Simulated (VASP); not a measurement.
# WSe2 in VASP: notebook

Runs on WSe2. Level: PBE+D3(BJ). Tasks: single point.

Program: VASP 6.6.1. These are calculated values, not measurements. Logs are shortened: lines on timing, memory, paths and dates and some standing lists are left out, and cuts for length are marked.

### 1 The cell of the first run

The cell holds a slab with vacuum, 3 atoms: a = 3.286 Å, b = 3.286 Å, c = 32.000 Å, α = 90.00°, β = 90.00°, γ = 120.00°.

### 2 Single point, PBE+D3(BJ)

File INCAR:

```
PREC     = Accurate       # precision mode
ENCUT    = 400            # plane-wave cutoff, eV
EDIFF    = 1E-6           # SCF threshold, eV
ISMEAR   = 0              # smearing method
SIGMA    = 0.02           # smearing width, eV
LREAL    = F              # projectors in reciprocal space
LASPH    = T              # aspherical terms in the spheres
NELM     = 120            # most SCF steps
ALGO     = Normal         # electronic algorithm
ISIF     = 2              # what is computed and relaxed
LWAVE    = F              # write WAVECAR
LCHARG   = T              # write CHGCAR
LDIPOL   = T            
IDIPOL   = 3            
DIPOL    = 0.5 0.5 0.500
GGA      = PE             # functional
IVDW     = 12             # dispersion correction
LELF     = T              # ELF
LVHAR    = T            
LVACPOTAV= T            
NBANDS   = 20             # bands
GGA_COMPAT= F            
NELMDL   = -8
```

File KPOINTS:

```
Automatic mesh
0
Gamma
  9 9 1
```

File POSCAR:

```
WSe2
1.0
    3.2860000000      0.0000000000      0.0000000000
   -1.6430000000      2.8457594768      0.0000000000
    0.0000000000      0.0000000000     32.0000000000
W Se
1 2
Direct
    0.0000000000      0.0000000000      0.5000000000
    0.3333333333      0.6666666667      0.5553750000
    0.3333333333      0.6666666667      0.4446250000
```

Potentials or basis: VASP PAW PBE potentials, release 64 (W_sv, Se).

Started as:

```sh
cat potpaw_PBE.64/W_sv/POTCAR potpaw_PBE.64/Se/POTCAR > POTCAR
mpirun -np 1 vasp_std > vasp.out
```

OUTCAR:

```text
PREC = Accurate
   ENCUT = 400
   EDIFF = 1E-6
   ISMEAR = 0
   LREAL = F
   LASPH = T
   NELM = 120
   ISIF = 2
   GGA = PE
   IVDW = 12
   NELMDL = -8
 IVDW          = 12

 ion  position               nearest neighbor table
   1  0.000  0.000  0.500-   2 2.60   3 2.60   2 2.60   3 2.60   2 2.60   3 2.60
   2  0.333  0.667  0.555-   1 2.60   1 2.60   1 2.60
   3  0.333  0.667  0.445-   1 2.60   1 2.60   1 2.60

  LATTYP: Found a hexagonal cell.
 ALAT       =     3.2860000000
 C/A-ratio  =     9.7382836275

  Lattice vectors:

 A1 = (   3.2860000000,   0.0000000000,   0.0000000000)
 A2 = (  -1.6430000000,   2.8457594768,   0.0000000000)
 A3 = (   0.0000000000,   0.0000000000,  32.0000000000)

Analysis of symmetry for initial positions (statically):
=====================================================================
 Subroutine PRICEL returns:
 Original cell was already a primitive cell.

 Routine SETGRP: Setting up the symmetry group for a
 hexagonal supercell.

 Subroutine GETGRP returns: Found 12 space group operations
 (whereof 12 operations were pure point group operations)
 out of a pool of 24 trial point group operations.

The static configuration has the point symmetry D_3h.

Analysis of symmetry for dynamics (positions and initial velocities):
=====================================================================
 Subroutine PRICEL returns:
 Original cell was already a primitive cell.

 Routine SETGRP: Setting up the symmetry group for a
 hexagonal supercell.

 Subroutine GETGRP returns: Found 12 space group operations
 (whereof 12 operations were pure point group operations)
 out of a pool of 24 trial point group operations.

The dynamic configuration has the point symmetry D_3h.

 Subroutine INISYM returns: Found 12 space group operations
 (whereof 12 operations are pure point group operations),
 and found     1 'primitive' translations

----------------------------------------------------------------------------------------

                                     Primitive cell

  volume of cell :     299.2373

  direct lattice vectors                    reciprocal lattice vectors
     3.286000000  0.000000000  0.000000000     0.304321363  0.175700021  0.000000000
    -1.643000000  2.845759477  0.000000000     0.000000000  0.351400042  0.000000000
     0.000000000  0.000000000 32.000000000     0.000000000  0.000000000  0.031250000

  length of vectors
     3.286000000  3.286000000 32.000000000     0.351400042  0.351400042  0.031250000

  position of ions in fractional coordinates (direct lattice)
     0.000000000  0.000000000  0.500000000
     0.333333333  0.666666667  0.555375000
     0.333333333  0.666666667  0.444625000

  ion indices of the primitive-cell ions
   primitive index   ion index
                 1           1
                 2           2
                 3           3

----------------------------------------------------------------------------------------

 KPOINTS: Automatic mesh

Automatic generation of k-mesh.
 Grid dimensions read from file:
 generate k-points for:    9    9    1

 Generating k-lattice:

  Cartesian coordinates                     Fractional coordinates (reciprocal lattice)
     0.033813485  0.019522225  0.000000000     0.111111111  0.000000000  0.000000000
     0.000000000  0.039044449  0.000000000     0.000000000  0.111111111  0.000000000
     0.000000000  0.000000000  0.031250000     0.000000000  0.000000000  1.000000000

  Length of vectors
     0.039044449  0.039044449  0.031250000

  Shift w.r.t. Gamma in fractional coordinates (k-lattice)
     0.000000000  0.000000000  0.000000000

 Subroutine IBZKPT returns following result:
 ===========================================

 Found     12 irreducible k-points:

 Following reciprocal coordinates:
            Coordinates               Weight
  0.000000  0.000000  0.000000      1.000000
  0.111111  0.000000  0.000000      6.000000
  0.222222 -0.000000  0.000000      6.000000
  0.333333  0.000000  0.000000      6.000000
  0.444444 -0.000000  0.000000      6.000000
  0.111111  0.111111  0.000000      6.000000
  0.222222  0.111111  0.000000     12.000000
  0.333333  0.111111  0.000000     12.000000
  0.444444  0.111111  0.000000      6.000000
  0.222222  0.222222  0.000000      6.000000
  0.333333  0.222222  0.000000     12.000000
  0.333333  0.333333  0.000000      2.000000
   k-points           NKPTS =     12   k-points in BZ     NKDIM =     12   number of bands    NBANDS=     20
   number of dos      NEDOS =    301   number of ions     NIONS =      3
   total plane-waves  NPLWV = 120960
   dimension x,y,z NGX =    24 NGY =   24 NGZ =  210
   dimension x,y,z NGXF=    48 NGYF=   48 NGZF=  420
   ions per type =               1   2
   NGX,Y,Z   is equivalent  to a cutoff of  12.14, 12.14, 10.91 a.u.
   NGXF,Y,Z  is equivalent  to a cutoff of  24.28, 24.28, 21.82 a.u.
 SYSTEM =  unknown system
[... 47 lines left out ...]

 Free energy of the ion-electron system (eV)
  ---------------------------------------------------
  ext. energy  EPLUGINS =         0.00000000
  ---------------------------------------------------
  free energy    TOTEN  =       -21.51506090 eV

  energy without entropy =      -21.51506090  energy(sigma->0) =      -21.51506090

 E-fermi :  -2.5044     XC(G=0):  -2.5839

 val. band max:       -2.7233097559   @ k =   0.3333   0.3333   0.0000
 cond. band min:      -1.2820227890   @ k =   0.2222   0.1111   0.0000
 fundamental gap:      1.4412869669
 Fermi energy:        -2.5043985234

 k-point     1 :       0.0000    0.0000    0.0000
  band No.  band energies     occupation
      1     -76.8908      2.00000
      2     -41.1051      2.00000
      3     -40.9488      2.00000
      4     -40.9488      2.00000
      5     -17.2934      2.00000
      6     -16.3036      2.00000
[... 12 lines left out ...]
     19       1.8376      0.00000
     20       2.2213      0.00000

 k-point     2 :       0.1111    0.0000    0.0000
  band No.  band energies     occupation
      1     -76.8896      2.00000
      2     -41.1004      2.00000
      3     -40.9750      2.00000
      4     -40.9550      2.00000
      5     -17.1138      2.00000
      6     -16.1986      2.00000
[... 12 lines left out ...]
     19       2.0877      0.00000
     20       2.4777      0.00000

 k-point     3 :       0.2222   -0.0000    0.0000
  band No.  band energies     occupation
      1     -76.8866      2.00000
      2     -41.0885      2.00000
      3     -41.0408      2.00000
      4     -40.9708      2.00000
      5     -16.6160      2.00000
      6     -15.9094      2.00000
[... 12 lines left out ...]
     19       2.7710      0.00000
     20       3.1612      0.00000

 k-point     4 :       0.3333    0.0000    0.0000
  band No.  band energies     occupation
      1     -76.8832      2.00000
      2     -41.1147      2.00000
      3     -41.0750      2.00000
      4     -40.9886      2.00000
      5     -15.9419      2.00000
      6     -15.5274      2.00000
[... 12 lines left out ...]
     19       3.6567      0.00000
     20       3.7373      0.00000

 k-point     5 :       0.4444   -0.0000    0.0000
  band No.  band energies     occupation
      1     -76.8810      2.00000
      2     -41.1625      2.00000
      3     -41.0661      2.00000
      4     -41.0002      2.00000
      5     -15.3973      2.00000
      6     -15.2346      2.00000
[... 12 lines left out ...]
     19       3.8318      0.00000
     20       4.1509      0.00000
[... 77 lines left out ...]
      6     -15.1490      2.00000
[... 12 lines left out ...]
     19       4.4385      0.00000
     20       4.9835      0.00000

 k-point    10 :       0.2222    0.2222    0.0000
  band No.  band energies     occupation
      1     -76.8818      2.00000
      2     -41.1189      2.00000
      3     -41.0690      2.00000
      4     -41.0251      2.00000
      5     -15.6112      2.00000
      6     -15.3351      2.00000
[... 12 lines left out ...]
     19       4.0608      0.00000
     20       4.3789      0.00000

 k-point    11 :       0.3333    0.2222    0.0000
  band No.  band energies     occupation
      1     -76.8801      2.00000
      2     -41.1360      2.00000
      3     -41.0622      2.00000
      4     -41.0537      2.00000
      5     -15.1732      2.00000
      6     -15.0913      2.00000
[... 12 lines left out ...]
     19       4.4252      0.00000
     20       5.2754      0.00000

 k-point    12 :       0.3333    0.3333    0.0000
  band No.  band energies     occupation
      1     -76.8795      2.00000
      2     -41.1115      2.00000
      3     -41.0944      2.00000
      4     -41.0599      2.00000
      5     -15.0179      2.00000
      6     -14.9990      2.00000
[... 12 lines left out ...]
     19       3.6962      0.00000
     20       5.7072      0.00000

------------------------ aborting loop because EDIFF is reached ----------------------------------------

 Edisp (eV)   -0.99176

 E8    (eV) :    -0.4707

  FORCE on cell =-STRESS in cart. coord.  units (eV):
  Direction    XX          YY          ZZ          XY          YZ          ZX
  --------------------------------------------------------------------------------------
  -------------------------------------------------------------------------------------
  Total      -1.57768    -1.57768    -4.68135     0.00000    -0.00000    -0.00000
  in kB      -8.44722    -8.44722   -25.06489     0.00000    -0.00000    -0.00000
  external pressure =      -13.99 kB  Pullay stress =        0.00 kB

 VOLUME and BASIS-vectors are now :
 -----------------------------------------------------------------------------
  energy-cutoff  :      400.00
  volume of cell :      299.24
      direct lattice vectors                 reciprocal lattice vectors
     3.286000000  0.000000000  0.000000000     0.304321363  0.175700021  0.000000000
    -1.643000000  2.845759477  0.000000000     0.000000000  0.351400042  0.000000000
     0.000000000  0.000000000 32.000000000     0.000000000  0.000000000  0.031250000

 POSITION                                       TOTAL-FORCE (eV/Angst)
 -----------------------------------------------------------------------------------
      0.00000      0.00000     16.00000        -0.000000      0.000000      0.000000
     -0.00000      1.89717     17.77200         0.000000      0.000000     -1.313846
     -0.00000      1.89717     14.22800         0.000000      0.000000      1.313846
 -----------------------------------------------------------------------------------
    total drift:                                0.000000     -0.000000     -0.000000

  FREE ENERGIE OF THE ION-ELECTRON SYSTEM (eV)
  ---------------------------------------------------
  free  energy   TOTEN  =       -22.5068171379 eV

  energy  without entropy=      -22.5068171379  energy(sigma->0) =      -22.50681714

 vacuum level on the upper side and lower side of the slab         2.228         2.228
```

Wall time 97 s (1 thread of Intel Xeon 8481C, shared host); peak memory 0.35 GiB.

Results:

```
Free energy                : -22.5068 eV
Largest force              : 1.314 eV/Å
Band gap on the k mesh     : 1.44 eV (least direct gap 1.83 eV)
Dispersion energy per atom : -0.331 eV
```

Forces on the atoms (eV/Å):
```
W    0.000  0.000  0.000
Se   0.000  0.000 -1.314
Se   0.000  0.000  1.314
```

Caveat: spin-orbit coupling is left out, which moves the levels of the heavy elements.

### 3 Single point, PBE+D3(BJ)

This run uses another cell than the first one.

File INCAR:

```
  PREC = Accurate
  ENCUT = 400
  EDIFF = 1E-6
  ISMEAR = 0
  SIGMA = 0.02
  LREAL = False
  LASPH = True
  NELM = 120
  ALGO = Normal
  ISIF = 2
  LWAVE = False
  LCHARG = False
  LDIPOL = True
  IDIPOL = 3
  DIPOL = 0.5 0.5 0.500
  GGA = PE
  IVDW = 12
  NBANDS = 20
  GGA_COMPAT = False
  NELMDL = -8
```

File KPOINTS:

```
regular mesh
0
Gamma
  9 9 1
```

File POSCAR:

```
WSe2
1.0
    3.3730000000      0.0000000000      0.0000000000
   -1.6865000000      2.9211036870      0.0000000000
    0.0000000000      0.0000000000     32.0000000000
W Se
1 2
Direct
    0.0000000000      0.0000000000      0.5000000000
    0.3333333333      0.6666666667      0.5535468750
    0.3333333333      0.6666666667      0.4464531250
```

Potentials or basis: VASP PAW PBE potentials, release 64 (W_sv, Se).

Started as:

```sh
cat potpaw_PBE.64/W_sv/POTCAR potpaw_PBE.64/Se/POTCAR > POTCAR
mpirun -np 1 vasp_std > vasp.out
```

It took 86 s on 1 thread of Intel Xeon 8481C, shared host; peak memory 0.36 GiB.

The run converged. Its results:

| Item | Value |
| --- | --- |
| Free energy | -22.5127 eV |
| Largest force | 0.917 eV/Å |
| Band gap on the k mesh | 1.46 eV |
| Dispersion energy per atom | -0.317 eV |

Forces on the atoms (eV/Å):
```
W    0.000  0.000  0.000
Se   0.000  0.000 -0.917
Se   0.000  0.000  0.917
```

Levels at points of the mesh, in eV from the valence-band top:
| k point | band 9 | band 10 | band 11 | band 12 | band 13 | band 14 | band 15 | band 16 | band 17 | band 18 |
| --- | --- | --- | --- | --- | --- | --- | --- | --- | --- | --- |
| (0.00, 0.00, 0.00) | -2.20 | -2.11 | -1.19 | -1.19 | -0.32 | 2.70 | 2.70 | 2.81 | 2.81 | 4.02 |

Caveat: spin-orbit coupling is left out, which moves the levels of the heavy elements.

### 4 Single point, PBE+D3(BJ)

This run uses another cell than the first one.

File INCAR:

```
SYSTEM = WSe2
  PREC = Accurate
  ENCUT = 400
  EDIFF = 1E-6
  ISMEAR = 0
  SIGMA = 0.02
  LREAL = .False.
  LASPH = .True.
  NELM = 120
  ALGO = Normal
  ISIF = 2
  LWAVE = .False.
  LCHARG = .False.
  LDIPOL = .True.
  IDIPOL = 3
  DIPOL = 0.5 0.5 0.500
  GGA = PE
  IVDW = 12
  NBANDS = 20
  GGA_COMPAT = .False.
  NELMDL = -8
```

File KPOINTS:

```
regular mesh
0
Gamma
  9 9 1
  0 0 0
```

File POSCAR:

```
WSe2
1.0
    3.2420000000      0.0000000000      0.0000000000
   -1.6210000000      2.8076543591      0.0000000000
    0.0000000000      0.0000000000     32.0000000000
W Se
1 2
Direct
    0.0000000000      0.0000000000      0.5000000000
    0.3333333333      0.6666666667      0.5526406250
    0.3333333333      0.6666666667      0.4473593750
```

Started as:

```sh
cat potpaw_PBE.64/W_sv/POTCAR potpaw_PBE.64/Se/POTCAR > POTCAR
mpirun -np 1 vasp_std > vasp.out
```

Run time: 68 s. Hardware: 1 thread of Intel Xeon 8481C, shared host; peak memory 0.35 GiB.

The run converged. Its results:

```
Free energy                : -22.5988 eV
Largest force              : 0.352 eV/Å
Band gap on the k mesh     : 1.72 eV (least direct gap 1.82 eV)
Dispersion energy per atom : -0.347 eV
```

Forces on the atoms (eV/Å):
```
W    0.000  0.000  0.000
Se   0.000  0.000  0.352
Se   0.000  0.000 -0.352
```

Levels at points of the mesh, in eV from the valence-band top:
| k point | band 9 | band 10 | band 11 | band 12 | band 13 | band 14 | band 15 | band 16 | band 17 | band 18 |
| --- | --- | --- | --- | --- | --- | --- | --- | --- | --- | --- |
| (0.00, 0.00, 0.00) | -2.28 | -2.28 | -1.10 | -1.10 | -0.53 | 3.13 | 3.13 | 3.29 | 3.29 | 4.33 |

Caveat: spin-orbit coupling is left out, which moves the levels of the heavy elements.

### 5 Single point, PBE+D3(BJ)

This run uses another cell than the first one.

File INCAR:

```
SYSTEM = WSe2
ALGO = Normal ; DIPOL = 0.5 0.5 0.500
EDIFF = 1E-6 ; ENCUT = 400
GGA = PE ; GGA_COMPAT = .FALSE.
IDIPOL = 3 ; ISIF = 2
ISMEAR = 0 ; IVDW = 12
LASPH = .TRUE. ; LCHARG = .FALSE.
LDIPOL = .TRUE. ; LREAL = .FALSE.
LWAVE = .FALSE. ; NBANDS = 20
NELM = 120 ; NELMDL = -8
PREC = Accurate ; SIGMA = 0.02
```

File KPOINTS:

```
k-points
0
G
  9 9 1
  0 0 0
```

File POSCAR:

```
WSe2
1.0
    3.3730000000      0.0000000000      0.0000000000
   -1.6865000000      2.9211036870      0.0000000000
    0.0000000000      0.0000000000     32.0000000000
W Se
1 2
Direct
    0.0000000000      0.0000000000      0.5000000000
    0.3333333333      0.6666666667      0.5508125000
    0.3333333333      0.6666666667      0.4491875000
```

Started as:

```sh
cat potpaw_PBE.64/W_sv/POTCAR potpaw_PBE.64/Se/POTCAR > POTCAR
mpirun -np 1 vasp_std > vasp.out
```

It took 94 s on 1 thread of Intel Xeon 8481C, shared host; peak memory 0.37 GiB.

It converged, with:

* Free energy: -22.5521 eV
* Largest force: 0.525 eV/Å
* Band gap on the k mesh: 1.30 eV
* Dispersion energy per atom: -0.323 eV

Forces in eV/Å, atoms in the order of the input:
```
W    0.000  0.000  0.000
Se   0.000  0.000  0.525
Se   0.000  0.000 -0.525
```

Levels at points of the mesh, in eV from the valence-band top:
```tsv
k point	band 10	band 11	band 12	band 13	band 14	band 15	band 16	band 17
(0.00, 0.00, 0.00)	-1.81	-1.43	-1.43	0.00	2.85	2.85	3.12	3.12
```

Caveat: spin-orbit coupling is left out, which moves the levels of the heavy elements.

### 6 Single point, PBE+D3(BJ)

This run uses another cell than the first one.

File INCAR:

```
SYSTEM = WSe2
PREC     = Accurate       ! precision mode
ENCUT    = 400            ! plane-wave cutoff, eV
EDIFF    = 1E-6           ! SCF threshold, eV
ISMEAR   = 0              ! smearing method
SIGMA    = 0.02           ! smearing width, eV
LREAL    = .False.        ! projectors in reciprocal space
LASPH    = .True.         ! aspherical terms in the spheres
NELM     = 120            ! most SCF steps
ALGO     = Normal         ! electronic algorithm
ISIF     = 2              ! what is computed and relaxed
LWAVE    = .False.        ! write WAVECAR
LCHARG   = .False.        ! write CHGCAR
LDIPOL   = .True.       
IDIPOL   = 3            
DIPOL    = 0.5 0.5 0.500
GGA      = PE             ! functional
IVDW     = 12             ! dispersion correction
NBANDS   = 20             ! bands
GGA_COMPAT= .False.      
NELMDL   = -8
```

File KPOINTS:

```
Automatic mesh
0
Gamma
  9 9 1
  0 0 0
```

File POSCAR:

```
WSe2
1.0
    3.3730000000      0.0000000000      0.0000000000
   -1.6865000000      2.9211036870      0.0000000000
    0.0000000000      0.0000000000     32.0000000000
W Se
1 2
Direct
    0.0000000000      0.0000000000      0.5000000000
    0.3333333333      0.6666666667      0.5544531250
    0.3333333333      0.6666666667      0.4455468750
```

Potentials or basis: VASP PAW PBE potentials, release 64 (W_sv, Se).

Started as:

```sh
cat potpaw_PBE.64/W_sv/POTCAR potpaw_PBE.64/Se/POTCAR > POTCAR
mpirun -np 1 vasp_std > vasp.out
```

Run time: 74 s. Hardware: 1 thread of Intel Xeon 8481C, shared host; peak memory 0.36 GiB.

It converged, with:

| Quantity | Value |
| --- | --- |
| Free energy | -22.4475 eV |
| Largest force | 1.324 eV/Å |
| Band gap on the k mesh | 1.51 eV |
| Dispersion energy per atom | -0.315 eV |

Forces in eV/Å, atoms in the order of the input:
```
W    0.000  0.000  0.000
Se   0.000  0.000 -1.324
Se   0.000  0.000  1.324
```

Levels at points of the mesh, in eV from the valence-band top:
```csv
k point,band 11,band 12,band 13,band 14,band 15,band 16
"(0.00, 0.00, 0.00)",-1.10,-1.10,-0.41,2.67,2.67,2.72
```

Caveat: spin-orbit coupling is left out, which moves the levels of the heavy elements.

### 7 Overview

| cell | gap on the mesh (eV) | largest force (eV/Å) |
| --- | --- | --- |
| a = 3.286, b = 3.286, c = 32.000 Å, angles 90.0, 90.0, 120.0°, 3 atoms, atomic positions A | 1.44 | 1.31 |
| a = 3.373, b = 3.373, c = 32.000 Å, angles 90.0, 90.0, 120.0°, 3 atoms, atomic positions B | 1.46 | 0.92 |
| a = 3.242, b = 3.242, c = 32.000 Å, angles 90.0, 90.0, 120.0°, 3 atoms, atomic positions C | 1.72 | 0.35 |
| a = 3.373, b = 3.373, c = 32.000 Å, angles 90.0, 90.0, 120.0°, 3 atoms, atomic positions D | 1.30 | 0.53 |
| a = 3.373, b = 3.373, c = 32.000 Å, angles 90.0, 90.0, 120.0°, 3 atoms, atomic positions E | 1.51 | 1.32 |

Alike in all rows: task single point; level PBE+D3(BJ); potentials or basis VASP PAW PBE potentials, release 64 (W_sv, Se); no spin polarisation; k mesh 9 × 9 × 1; cutoff (eV) 400; smearing gaussian 0.02 eV.

Caveats: spin-orbit coupling is left out, which moves the levels of the heavy elements.

Absolute energies hang on the potentials; compare differences alone.
